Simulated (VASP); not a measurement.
Crystal: Ga4AsP3.

```
P Ga As
1.0
     5.27935    0.00000    0.00000
     0.00000    5.27935    0.00000
     0.00000    0.00000    5.27935
P Ga As
3 4 1
Direct
  0.50000 0.00000 0.00000
  0.00000 0.50000 0.00000
  0.00000 0.00000 0.50000
  0.25000 0.75000 0.75000
  0.75000 0.25000 0.75000
  0.75000 0.75000 0.25000
  0.25000 0.25000 0.25000
  0.50000 0.50000 0.50000
```

```yaml
Program: VASP 6.6.1
Task: relaxation of cell and atoms
Functional: PBE
Potentials_or_basis: VASP PAW PBE potentials, release 64 (P, Ga_d, As)
Cutoff: 600 eV
k_mesh: 4 × 4 × 4
Occupations: fermi-dirac, width 0.02 eV
Spin: no spin polarisation
```

At the start: pressure 16.5 GPa; volume 18.39 Å³/atom.

**Question.** Where does the relaxation end?

**Answer.** Over 12 steps the energy falls by 149.4 meV/atom and the volume is 21.55 Å³/atom (+17.2 %); space group P-43m (No. 215, to 0.1 Å) before and after.

The path:
```csv
step,energy change (eV),largest force (eV/Å),pressure (GPa),volume (Å³)
1,0.0000,0.9503,16.49,147.14
2,-0.8087,0.0927,-5.92,191.24
3,-1.1899,0.1898,-0.19,172.80
4,-1.1897,0.2008,0.41,172.26
5,-1.1939,0.0874,0.14,172.05
6,-1.1947,0.0329,0.22,171.95
7,-1.1948,0.0113,0.19,171.91
8,-1.1949,0.0162,-0.38,172.60
9,-1.1950,0.0134,0.09,172.36
10,-1.1950,0.0165,-0.05,172.40
11,-1.1950,0.0137,0.03,172.39
12,-1.1950,0.0043,-0.03,172.40
```

Final structure:
```cif
data_structure
_symmetry_space_group_name_H-M 'P 1'
_symmetry_Int_Tables_number 1
_cell_length_a 5.5656
_cell_length_b 5.5656
_cell_length_c 5.5656
_cell_angle_alpha 90.000
_cell_angle_beta 90.000
_cell_angle_gamma 90.000
_cell_volume 172.40
loop_
_atom_site_label
_atom_site_type_symbol
_atom_site_fract_x
_atom_site_fract_y
_atom_site_fract_z
_atom_site_occupancy
P1 P 0.50000 0.00000 0.00000 1
P2 P 0.00000 0.50000 0.00000 1
P3 P 0.00000 0.00000 0.50000 1
Ga1 Ga 0.24552 0.75448 0.75448 1
Ga2 Ga 0.75448 0.24552 0.75448 1
Ga3 Ga 0.75448 0.75448 0.24552 1
Ga4 Ga 0.24552 0.24552 0.24552 1
As1 As 0.50000 0.50000 0.50000 1
```

Caveat: the volume moved by over 15 % at a fixed basis, so the end points are rough.

The PBE cell relaxation behind this (8 atoms in its input) took 4.4 min of wall time on one MPI rank of AMD EPYC 9R45 (Zen 5). The command was `mpirun -np 1 vasp_std > vasp.out`. The host was shared with other jobs.
